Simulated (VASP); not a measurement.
Crystal: Al2H.

```
CELL_PARAMETERS angstrom
4.27778 0.00000 0.00000
-2.13889 3.70466 0.00000
0.00000 0.00000 2.61709
ATOMIC_POSITIONS crystal
Al 0.00000 0.00000 0.50000
Al 0.33333 0.66667 0.00000
H 0.66667 0.33333 0.50000
```

The cell was generated, and may not be a known phase.

```yaml
Program: VASP 6.6.1
Task: relaxation of cell and atoms
Functional: PBE
Potentials_or_basis: VASP PAW PBE potentials, release 64 (Al, H)
Cutoff: 600 eV
k_mesh: 12 × 12 × 18
Occupations: gaussian, width 0.1 eV
Spin: no spin polarisation
```

At the start: pressure -1.3 GPa; volume 13.82 Å³/atom.

**Question.** Where does the relaxation end?

**Answer.** Over 6 steps the energy falls by 24.8 meV/atom and the volume is 13.38 Å³/atom (-3.2 %); space group P-6m2 (No. 187, to 0.1 Å) before and after.

The path:
| step | energy change (eV) | largest force (eV/Å) | pressure (GPa) | volume (Å³) |
| --- | --- | --- | --- | --- |
| 1 | 0.0000 | 0.0000 | -1.31 | 41.47 |
| 2 | -0.0514 | 0.0000 | -0.70 | 40.78 |
| 3 | -0.0722 | 0.0000 | -0.02 | 40.21 |
| 4 | -0.0742 | 0.0000 | 0.37 | 39.93 |
| 5 | -0.0742 | 0.0000 | 0.32 | 39.97 |
| 6 | -0.0744 | 0.0000 | -0.03 | 40.15 |

Final structure:
```
CELL_PARAMETERS angstrom
4.12259 0.00000 0.00000
-2.06130 3.57027 0.00000
0.00000 0.00000 2.72778
ATOMIC_POSITIONS crystal
Al 0.00000 0.00000 0.50000
Al 0.33333 0.66667 0.00000
H 0.66667 0.33333 0.50000
```

Time and hardware: the PBE cell relaxation behind this (3 atoms in its input) took 68 s (wall time) on one MPI rank of Intel Xeon Platinum 8559C (Emerald Rapids). The command was `mpirun -np 1 vasp_std > vasp.out`. The host was shared with other jobs.
